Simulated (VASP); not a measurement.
# Cl2 in VASP: further runs

Runs on Cl2. Level: RPBE. Tasks: single point, relaxation of the atoms.

Everything below comes from runs of VASP 6.6.1. Logs are shortened: lines on timing, memory, paths and dates and some standing lists are left out, and cuts for length are marked.

## (1) The cell of the first run

The cell holds a molecule in a box, 2 atoms: a = 12.000 Å, b = 12.300 Å, c = 12.600 Å, α = 90.00°, β = 90.00°, γ = 90.00°.

## (2) Single point, RPBE, non-collinear spin, zero start, spin-orbit coupling

The input, INCAR:

```
PREC = Accurate
ENCUT = 400
EDIFF = 1E-6
ISMEAR = -1
SIGMA = 0.01
LREAL = False
LASPH = True
NELM = 200
ALGO = Normal
ISIF = 2
LWAVE = False
LCHARG = False
MAGMOM = 0 0 0 0 0 0
LORBIT = 11
LSORBIT = True
GGA_COMPAT = False
LORBMOM = True
GGA = RP
NBANDS = 26
NELMDL = -8
```

The input, KPOINTS:

```
regular mesh
0
Gamma
  1 1 1
```

The input, POSCAR:

```
Cl
1.0
   12.0000000000      0.0000000000      0.0000000000
    0.0000000000     12.3000000000      0.0000000000
    0.0000000000      0.0000000000     12.6000000000
Cl
2
Direct
    0.5000000000      0.5000000000      0.4201050620
    0.5000000000      0.5000000000      0.5798949380
```

Potentials or basis: VASP PAW PBE potentials, release 64 (Cl).

The run is started by

```
$ cat potpaw_PBE.64/Cl/POTCAR > POTCAR
$ mpirun -np 1 vasp_ncl > vasp.out
```

OUTCAR:

```text
PREC = Accurate
   ENCUT = 400
   EDIFF = 1E-6
   ISMEAR = -1
   LREAL = False
   LASPH = True
   NELM = 200
   ISIF = 2
   LORBIT = 11
   LSORBIT = True
   GGA = RP
   NELMDL = -8

 ion  position               nearest neighbor table
   1  0.500  0.500  0.420-   2 2.01
   2  0.500  0.500  0.580-   1 2.01

  LATTYP: Found a simple orthorhombic cell.
 ALAT       =    12.0000000000
 B/A-ratio  =     1.0250000000
 C/A-ratio  =     1.0500000000

  Lattice vectors:

 A1 = (  12.0000000000,   0.0000000000,   0.0000000000)
 A2 = (   0.0000000000,  12.3000000000,   0.0000000000)
 A3 = (   0.0000000000,   0.0000000000,  12.6000000000)

Analysis of symmetry for initial positions (statically):
=====================================================================
 Subroutine PRICEL returns:
 Original cell was already a primitive cell.

 Routine SETGRP: Setting up the symmetry group for a
 simple orthorhombic supercell.

 Subroutine GETGRP returns: Found  8 space group operations
 (whereof  8 operations were pure point group operations)
 out of a pool of  8 trial point group operations.

The static configuration has the point symmetry D_2h.

Analysis of symmetry for dynamics (positions and initial velocities):
=====================================================================
 Subroutine PRICEL returns:
 Original cell was already a primitive cell.

 Routine SETGRP: Setting up the symmetry group for a
 simple orthorhombic supercell.

 Subroutine GETGRP returns: Found  8 space group operations
 (whereof  8 operations were pure point group operations)
 out of a pool of  8 trial point group operations.

The dynamic configuration has the point symmetry D_2h.

Analysis of structural, dynamic, and magnetic symmetry:
=====================================================================
 Subroutine PRICEL returns:
 Original cell was already a primitive cell.

 Routine SETGRP: Setting up the symmetry group for a
 simple orthorhombic supercell.

 Subroutine GETGRP returns: Found  8 space group operations
 (whereof  8 operations were pure point group operations)
 out of a pool of  8 trial point group operations.

The overall configuration has the point symmetry D_2h.

 Subroutine INISYM returns: Found  8 space group operations
 (whereof  8 operations are pure point group operations),
 and found     1 'primitive' translations

[... 177 lines left out ...]

 POSITION                                       TOTAL-FORCE (eV/Angst)
 -----------------------------------------------------------------------------------
      6.00000      6.15000      5.29332         0.000000      0.000000      0.204409
      6.00000      6.15000      7.30668         0.000000      0.000000     -0.204409
 -----------------------------------------------------------------------------------
    total drift:                                0.000000      0.000000     -0.000000

  FREE ENERGIE OF THE ION-ELECTRON SYSTEM (eV)
  ---------------------------------------------------
  free  energy   TOTEN  =        -3.4143796823 eV

  energy  without entropy=       -3.4143796823  energy(sigma->0) =       -3.41437968

 orbital moment (x)

 # of ion     p       tot
 --------------------------------
  1         0.000   0.000
  2         0.000   0.000
 --------------------------------
            0.000   0.000

 orbital moment (y)

 # of ion     p       tot
 --------------------------------
  1         0.000   0.000
  2         0.000   0.000
 --------------------------------
            0.000   0.000

 orbital moment (z)

 # of ion     p       tot
 --------------------------------
  1         0.000   0.000
  2         0.000   0.000
 --------------------------------
            0.000   0.000

 Spin-Orbit-Coupling matrix elements

 Ion:    1  E_soc:     -0.0033674
 l=   1
     0.0000000    -0.0006132    -0.0004572
    -0.0006132     0.0000000    -0.0006132
    -0.0004572    -0.0006132     0.0000000
 l=   2
     0.0000000     0.0000000     0.0000000     0.0000000     0.0000000
     0.0000000     0.0000000     0.0000000     0.0000000     0.0000000
     0.0000000     0.0000000     0.0000000     0.0000000     0.0000000
     0.0000000     0.0000000     0.0000000     0.0000000     0.0000000
     0.0000000     0.0000000     0.0000000     0.0000000     0.0000000
 l=   3
     0.0000000     0.0000000     0.0000000     0.0000000     0.0000000     0.0000000     0.0000000
     0.0000000     0.0000000     0.0000000     0.0000000     0.0000000     0.0000000     0.0000000
     0.0000000     0.0000000     0.0000000     0.0000000     0.0000000     0.0000000     0.0000000
     0.0000000     0.0000000     0.0000000     0.0000000     0.0000000     0.0000000     0.0000000
     0.0000000     0.0000000     0.0000000     0.0000000     0.0000000     0.0000000     0.0000000
     0.0000000     0.0000000     0.0000000     0.0000000     0.0000000     0.0000000     0.0000000
     0.0000000     0.0000000     0.0000000     0.0000000     0.0000000     0.0000000     0.0000000

 Ion:    2  E_soc:     -0.0033674
 l=   1
     0.0000000    -0.0006132    -0.0004572
    -0.0006132     0.0000000    -0.0006132
    -0.0004572    -0.0006132     0.0000000
 l=   2
     0.0000000     0.0000000     0.0000000     0.0000000     0.0000000
     0.0000000     0.0000000     0.0000000     0.0000000     0.0000000
     0.0000000     0.0000000     0.0000000     0.0000000     0.0000000
     0.0000000     0.0000000     0.0000000     0.0000000     0.0000000
     0.0000000     0.0000000     0.0000000     0.0000000     0.0000000
 l=   3
     0.0000000     0.0000000     0.0000000     0.0000000     0.0000000     0.0000000     0.0000000
     0.0000000     0.0000000     0.0000000     0.0000000     0.0000000     0.0000000     0.0000000
     0.0000000     0.0000000     0.0000000     0.0000000     0.0000000     0.0000000     0.0000000
     0.0000000     0.0000000     0.0000000     0.0000000     0.0000000     0.0000000     0.0000000
     0.0000000     0.0000000     0.0000000     0.0000000     0.0000000     0.0000000     0.0000000
     0.0000000     0.0000000     0.0000000     0.0000000     0.0000000     0.0000000     0.0000000
     0.0000000     0.0000000     0.0000000     0.0000000     0.0000000     0.0000000     0.0000000

 total charge

# of ion       s       p       d       tot
------------------------------------------
    1        1.620   3.393   0.000   5.014
    2        1.620   3.393   0.000   5.014
--------------------------------------------------
tot          3.241   6.787   0.000  10.028

 magnetization (x)

# of ion       s       p       d       tot
------------------------------------------
    1        0.000   0.000   0.000   0.000
    2        0.000   0.000   0.000   0.000
--------------------------------------------------
tot          0.000   0.000   0.000   0.000

 magnetization (y)

# of ion       s       p       d       tot
------------------------------------------
    1       -0.000   0.000   0.000  -0.000
    2       -0.000   0.000   0.000  -0.000
--------------------------------------------------
tot         -0.000   0.000   0.000  -0.000

 magnetization (z)

# of ion       s       p       d       tot
------------------------------------------
    1        0.000   0.000   0.000   0.000
    2        0.000   0.000   0.000   0.000
--------------------------------------------------
tot          0.000   0.000   0.000   0.000
```

OSZICAR:

```text
N       E                     dE             d eps       ncg     rms          rms(c)
[... 19 lines left out ...]
DAV:  20    -0.341430949038E+01   -0.74338E-04   -0.19377E-06    60   0.649E-03    0.102E-02
DAV:  21    -0.341435184925E+01   -0.42359E-04   -0.16016E-06    68   0.555E-03    0.134E-02
DAV:  22    -0.341435687167E+01   -0.50224E-05   -0.30004E-08    52   0.119E-03    0.711E-03
DAV:  23    -0.341437355595E+01   -0.16684E-04   -0.43257E-07    52   0.318E-03    0.628E-03
DAV:  24    -0.341437561518E+01   -0.20592E-05   -0.13738E-08    44   0.987E-04    0.164E-03
DAV:  25    -0.341437905319E+01   -0.34380E-05   -0.39324E-08    44   0.115E-03    0.118E-03
DAV:  26    -0.341437968234E+01   -0.62915E-06    0.32347E-09    52   0.547E-04
   1 F= -.34143797E+01 E0= -.34143797E+01  d E =-.322139E-11  mag=    -0.0000     0.0000    -0.0000
```

Wall time 18 min (1 thread of Intel Xeon 8481C, shared host); peak memory 2.8 GiB.

Results:

| Item | Value |
| --- | --- |
| Free energy | -3.4144 eV |
| Largest force | 0.204 eV/Å |
| Net moment | 0.00 μB per cell |
| Valence electrons inside the program's atomic spheres | Cl 5.01 |

Forces on the atoms (eV/Å):
```
Cl   0.000  0.000  0.204
Cl   0.000  0.000 -0.204
```

Moments on the atoms (μB; x, y, z):
```
Cl  0.00 0.00 0.00
Cl  0.00 0.00 0.00
```

Caveat: the PAW data sets were made with another functional, which shifts forces and pressure a little.

## (3) Relaxation of the atoms, RPBE

The input, INCAR:

```
SYSTEM = Cl
PREC = Accurate ; ENCUT = 450
EDIFF = 1E-7 ; ISMEAR = -1
SIGMA = 0.01 ; LREAL = .FALSE.
LASPH = .TRUE. ; NELM = 120
ALGO = Normal ; ISIF = 2
LWAVE = .FALSE. ; LCHARG = .FALSE.
GGA = RP ; IBRION = 2
NSW = 80 ; EDIFFG = -0.01
GGA_COMPAT = .FALSE. ; NELMIN = 4
NELMDL = -8
```

The input, KPOINTS:

```
Automatic mesh
0
G
  1 1 1
  0 0 0
```

The input, POSCAR:

```
Cl
1.0
   12.0000000000      0.0000000000      0.0000000000
    0.0000000000     12.3000000000      0.0000000000
    0.0000000000      0.0000000000     12.6000000000
Cl
2
Direct
    0.5000000000      0.5000000000      0.4206349206
    0.5000000000      0.5000000000      0.5793650794
```

Potentials or basis: VASP PAW PBE potentials, release 64 (Cl).

The run is started by

```
$ cat potpaw_PBE.64/Cl/POTCAR > POTCAR
$ mpirun -np 1 vasp_gam > vasp.out
```

It took 2.8 min on 1 thread of Intel Xeon 8481C, shared host; peak memory 1.2 GiB.

The run converged. Its results:

```
Free energy                     : -3.4116 eV
Energy gained by relaxing       : 0.0 meV/atom
Ionic steps                     : 3
Gap between the frontier levels : 3.05 eV
```

Final structure:
```yaml
crystal:
  lattice:
    - [12.00000, 0.00000, 0.00000]
    - [0.00000, 12.30000, 0.00000]
    - [0.00000, 0.00000, 12.60000]
  atoms:
    - { symbol: Cl, position: [0.50000, 0.50000, 0.42057] }
    - { symbol: Cl, position: [0.50000, 0.50000, 0.57943] }
```

Levels at points of the mesh, in eV from the valence-band top:
```csv
k point,band 3,band 4,band 5,band 6,band 7,band 8,band 9,band 10,band 11
"(0.00, 0.00, 0.00)",-4.62,-2.61,-2.61,0.00,0.00,3.05,6.70,7.70,7.75
```

Caveat: the PAW data sets were made with another functional, which shifts forces and pressure a little.

## (4) Single point, RPBE

The input, INCAR:

```
PREC     = Accurate       # precision mode
ENCUT    = 400            # plane-wave cutoff, eV
EDIFF    = 1E-6           # SCF threshold, eV
ISMEAR   = -1             # smearing method
SIGMA    = 0.01           # smearing width, eV
LREAL    = F              # projectors in reciprocal space
LASPH    = T              # aspherical terms in the spheres
NELM     = 120            # most SCF steps
ALGO     = Normal         # electronic algorithm
ISIF     = 2              # what is computed and relaxed
LWAVE    = F              # write WAVECAR
LCHARG   = T              # write CHGCAR
GGA      = RP             # functional
LELF     = T              # ELF
LVHAR    = T            
NBANDS   = 14             # bands
GGA_COMPAT= F            
NELMDL   = -8
```

The input, KPOINTS:

```
Automatic mesh
0
Gamma
  1 1 1
```

The input, POSCAR:

```
Cl
1.0
   12.0000000000      0.0000000000      0.0000000000
    0.0000000000     12.3000000000      0.0000000000
    0.0000000000      0.0000000000     12.6000000000
Cl
2
Direct
    0.5000000000      0.5000000000      0.4201050620
    0.5000000000      0.5000000000      0.5798949380
```

The run is started by

```
$ cat potpaw_PBE.64/Cl/POTCAR > POTCAR
$ mpirun -np 1 vasp_gam > vasp.out
```

It used 100 s of CPU time on 1 thread of Intel(R) Xeon(R) Processor (Emerald Rapids), on a shared host.

It converged, with:

```yaml
Free_energy: -3.4110 eV
Largest_force: 0.207 eV/Å
Gap_between_the_frontier_levels: 2.98 eV
```

Forces in eV/Å, atoms in the order of the input:
```
Cl   0.000  0.000  0.207
Cl   0.000  0.000 -0.207
```

Levels at points of the mesh, in eV from the valence-band top:
```csv
k point,band 4,band 5,band 6,band 7,band 8,band 9,band 10,band 11
"(0.00, 0.00, 0.00)",-2.55,-2.55,0.00,0.00,2.98,6.72,7.73,7.77
```

Caveat: the PAW data sets were made with another functional, which shifts forces and pressure a little.

## (5) Summary

| task | spin | cell | cutoff (eV) | gap on the mesh (eV) | largest force (eV/Å) |
| --- | --- | --- | --- | --- | --- |
| single point | non-collinear, zero start, SOC | as given, atomic positions A | 400 | - | 0.20 |
| relaxation of the atoms | off | atoms relaxed, atomic positions B | 450 | 3.05 | - |
| single point | off | as given, atomic positions A | 400 | 2.98 | 0.21 |

Alike in all rows: level RPBE; potentials or basis VASP PAW PBE potentials, release 64 (Cl); k mesh 1 × 1 × 1; smearing fermi-dirac 0.01 eV.

Caveats: the PAW data sets were made with another functional, which shifts forces and pressure a little.

Total energies depend on the potentials used, so only differences within one code and one set of settings carry meaning.
